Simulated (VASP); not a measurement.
Crystal: TiPb3O.

```xyz
5
Lattice="4.9853 0.0000 0.0000 0.0000 4.9853 0.0000 0.0000 0.0000 4.9853" Properties=species:S:1:pos:R:3 pbc="T T T"
Ti    0.0000    0.0000    0.0000
Pb    0.0000    2.4926    2.4926
Pb    2.4926    2.4926    0.0000
Pb    2.4926    0.0000    2.4926
O     2.4926    2.4926    2.4926
```

The cell was generated, and may not be a known phase.

```yaml
Program: VASP 6.6.1
Task: relaxation of cell and atoms
Functional: PBE
Potentials_or_basis: VASP PAW PBE potentials, release 64 (Ti_sv, Pb_d, O)
Cutoff: 600 eV
k_mesh: 8 × 8 × 8
Occupations: gaussian, width 0.1 eV
Spin: collinear spin
Starting_moments: "[0.61, 0.0, 0.0, 0.0, 0.0] μB"
```

At the start: pressure -2.6 GPa; volume 24.78 Å³/atom.

Where does the relaxation end?

Over 3 steps the energy falls by 10.1 meV/atom and the volume is 23.60 Å³/atom (-4.8 %); space group Pm-3m (No. 221, to 0.1 Å) before and after; moment 0.00 μB per cell.

Step by step:
| step | energy change (eV) | largest force (eV/Å) | pressure (GPa) | volume (Å³) |
| --- | --- | --- | --- | --- |
| 1 | 0.0000 | 0.0000 | -2.60 | 123.90 |
| 2 | -0.0481 | 0.0000 | 0.61 | 116.83 |
| 3 | -0.0503 | 0.0000 | 0.01 | 117.99 |

Final structure:
```
Ti Pb O
1.0
     4.90469    0.00000    0.00000
     0.00000    4.90469    0.00000
     0.00000    0.00000    4.90469
Ti Pb O
1 3 1
Direct
  0.00000 0.00000 0.00000
  0.00000 0.50000 0.50000
  0.50000 0.50000 0.00000
  0.50000 0.00000 0.50000
  0.50000 0.50000 0.50000
```

Run time: the PBE cell relaxation behind this (5 atoms in its input) took 5.2 min of wall time on 2 MPI ranks of Intel Xeon 6975P-C (Granite Rapids). Command: `mpirun -np 2 vasp_std > vasp.out`. The host was shared with other jobs, which can slow a run.
